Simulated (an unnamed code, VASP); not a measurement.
## LaBIr: VASP beside the unnamed code

```xyz
6
Lattice="4.0637 0.0000 0.0000 -2.0319 3.5193 0.0000 0.0000 0.0000 7.7692" Properties=species:S:1:pos:R:3 pbc="T T T"
La    0.0000    0.0000    0.0000
La    0.0000    0.0000    3.8846
Ir   -0.0002    2.3463    1.9423
Ir    2.0317    1.1730    5.8269
B    -0.0002    2.3463    5.8269
B     2.0317    1.1730    1.9423
```

Alike in both runs: task single point; functional PBE; k mesh 7 × 7 × 3; occupations fermi-dirac, width 0.0294 eV; collinear spin.

|  | VASP | unnamed code |
| --- | --- | --- |
| version | VASP 6.6.1 | unnamed code |
| potentials or method | VASP PAW PBE potentials, release 64 (La, Ir, B) | PAW plane waves |
| plane-wave cutoff (eV) | 500 | 420 |
| valence electrons in the cell | 46 | 62 |

|  | VASP | unnamed code | unnamed code less VASP |
| --- | --- | --- | --- |
| pressure (GPa) | -3.0 | -3.0 | +0.06 |
| traceless stress, the component that is largest in VASP (GPa) | 11.52 | 11.64 | +0.121 |
| net moment per atom (μB) | 0.00 | 0.00 | 0.000 |

The functional is the same, so the differences come from potentials, cutoffs and numerics. VASP's potentials hold 46 valence electrons a cell and the unnamed code's 62, so a difference there can come from the potentials and not from the codes. The unnamed code's warnings: seeded moment not kept, stability check not made.

Neither program's run includes spin-orbit coupling.
